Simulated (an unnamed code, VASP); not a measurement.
## Au in VASP and in the unnamed code

The input INCAR:

```
ALGO = Fast
EDIFF = 1E-6
ENCUT = 520
GGA = PE
ISIF = 2
ISMEAR = 0
LASPH = True
LCHARG = True
LELF = True
LREAL = False
LVHAR = True
LWAVE = False
NBANDS = 42
NELM = 100
PREC = Accurate
SIGMA = 0.15
```

KPOINTS

```
k-points
0
Gamma
  23 23 4
```

Contents of POSCAR:

```
Au
1.0
    2.0790388405     -2.0790388405      0.0000000000
    2.0790388405      0.0000000000     -2.0790388405
   11.7802569771     11.7802569771     11.7802569771
Au
6
Direct
    0.6666666667      0.6666666667      0.0588165730
    0.0000000000      0.0000000000      0.6470999595
    0.3333333333      0.3333333333      0.1764732503
    0.6666666667      0.6666666667      0.4117866049
    0.0000000000      0.0000000000      0.2941299276
    0.3333333333      0.3333333333      0.5294432822
```

Input for the unnamed code:

```yaml
crystal:
  lattice:
    - [2.0790388405, -2.0790388405, 0.0]
    - [2.0790388405, 0.0, -2.0790388405]
    - [11.7802569771, 11.7802569771, 11.7802569771]
  atoms:
    - { symbol: Au, position: [0.6666666667, 0.6666666667, 0.058816573] }
    - { symbol: Au, position: [0.0, 0.0, 0.6470999595] }
    - { symbol: Au, position: [0.3333333333, 0.3333333333, 0.1764732503] }
    - { symbol: Au, position: [0.6666666667, 0.6666666667, 0.4117866049] }
    - { symbol: Au, position: [0.0, 0.0, 0.2941299276] }
    - { symbol: Au, position: [0.3333333333, 0.3333333333, 0.5294432822] }
basis:
  ecutwfc: 420
kpoints:
  mp_grid: { grid: [23, 23, 4] }
hamiltonian:
  xc: pbe
scf:
  occupations: { method: gaussian, width: 0.15 }
output:
  forces: true
  stress: true
  eigenvalues: true
```

Alike in both runs: task single point; functional PBE; k mesh 23 × 23 × 4; occupations gaussian, width 0.15 eV; no spin polarisation.

|  | VASP | unnamed code |
| --- | --- | --- |
| version | VASP 6.6.1 | unnamed code |
| potentials or method | VASP PAW PBE potentials, release 64 (Au) | scalar-relativistic, plane waves, PAW |
| plane-wave cutoff (eV) | 520 | 420 |
| valence electrons in the cell | 66 | 114 |

The unnamed code gave:

* gap on the k mesh at the Fermi level (eV): none
* rms of the force components (eV/Å): 0.052

Question: Estimate VASP's values.

Answer: gap on the k mesh at the Fermi level (eV): none; rms of the force components (eV/Å): 0.051.

Atom by atom the forces differ by 0.002 eV/Å (rms over components). A gap of «none» marks a metal or a gap that the smearing closes. VASP's potentials hold 66 valence electrons a cell and the unnamed code's 114, so a difference there can come from the potentials and not from the codes.

Neither program's run includes spin-orbit coupling.

Run times:

- unnamed code: 63 s of wall time on 2 threads of an Arm Neoverse V1, started by `dft run input.yaml --threads 2 --pin off --max-ram 5120MiB --backend cpu --events-out ev --progress --plain --runs-dir out`.

Each run was timed once on a host shared with other jobs, which can slow it. A run may also have computed things that aren't shown. The unnamed code was a development build.
